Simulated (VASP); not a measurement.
Input of a VASP 6.6.1 run:

Contents of INCAR:

```
  ALGO = Normal
  EDIFF = 1E-6
  ENCUT = 600
  GGA = PE
  GGA_COMPAT = F
  ISIF = 2
  ISMEAR = 0
  LASPH = T
  LCHARG = T
  LELF = T
  LREAL = F
  LVHAR = T
  LWAVE = F
  NBANDS = 28
  NELM = 120
  PREC = Accurate
  SIGMA = 0.2
```

Contents of KPOINTS:

```
k-points
0
Gamma
  6 6 6
```

Contents of POSCAR:

```
Ti3C
1.0
   -2.4158234358      2.4158234358      2.4158234358
    2.4158234358     -2.4158234358      2.4158234358
    2.4158234358      2.4158234358     -2.4158234358
Ti C
3 1
Direct
    0.0000000000      0.5000000000      0.5000000000
    0.5000000000      0.0000000000      0.5000000000
    0.5000000000      0.5000000000      0.0000000000
    0.0000000000      0.0000000000      0.0000000000
```

Potentials or basis: VASP PAW PBE potentials, release 64 (Ti_sv, C).

Command:

```console
$ cat potpaw_PBE.64/Ti_sv/POTCAR potpaw_PBE.64/C/POTCAR > POTCAR
$ mpirun -np 1 vasp_std > vasp.out
```

**Question.** Predict the pressure.

**Answer.** 0.2 GPa.

**Question.** Estimate the band gap on the k mesh.

**Answer.** Zero (bands 20 and 21 overlap by 1.60 eV).

Cost: the PBE single point behind this (4 atoms in its input) needed 29 s of wall time on one MPI rank of Intel Xeon 8481C. The host was shared with other jobs.
